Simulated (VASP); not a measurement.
A run of VASP 6.6.1 is set up as follows.

INCAR

```
PREC = Accurate
ENCUT = 600
EDIFF = 1E-6
ISMEAR = 0
SIGMA = 0.1
LREAL = False
LASPH = True
NELM = 150
ALGO = Normal
ISIF = 3
LWAVE = False
LCHARG = False
ISPIN = 2
MAGMOM = 0 0 -0.26 2.2 0 0
LORBIT = 11
LMAXMIX = 4
GGA = PE
IBRION = 2
NSW = 100
EDIFFG = -0.01
KPAR = 4
```

File KPOINTS:

```
regular mesh
0
Gamma
  12 12 6
```

File POSCAR:

```
Te3WCl2
1.0
    4.8524745595      0.0000000000      0.0000000000
   -2.4262372798      4.2023662398      0.0000000000
    0.0000000000      0.0000000000      8.7232132551
Te W Cl
3 1 2
Direct
    0.6666666667      0.3333333333      0.5000000000
    0.0000000000      0.0000000000      0.5000000000
    0.0000000000      0.0000000000      0.0000000000
    0.6666666667      0.3333333333      0.0000000000
    0.3333333333      0.6666666667      0.1899801373
    0.3333333333      0.6666666667      0.8100198627
```

Potentials or basis: VASP PAW PBE potentials, release 64 (Te, W_sv, Cl).

The run is started by

```console
$ cat potpaw_PBE.64/Te/POTCAR potpaw_PBE.64/W_sv/POTCAR potpaw_PBE.64/Cl/POTCAR > POTCAR
$ mpirun -np 4 vasp_std > vasp.out
```

Problem. What does it give for the net moment?

Solution. 2.37 μB per cell.

Problem. Estimate the site moments.

Solution. Te +0.02, +0.00, -0.26; W +2.14; Cl -0.01 μB.

Forces on the atoms (eV/Å):
```
Te   0.000  0.000  0.000
Te   0.000  0.000  0.000
Te   0.000  0.000  0.000
W    0.000  0.000  0.000
Cl   0.000  0.000 -0.007
Cl   0.000  0.000  0.007
```

Caveat: the relaxation stopped at its first step, so nothing moved.

Timing: the PBE cell relaxation behind this (6 atoms in its input) needed 3.4 min on 4 MPI ranks of Intel Xeon Platinum 8488C (Sapphire Rapids). The host was shared, so the time is rough.
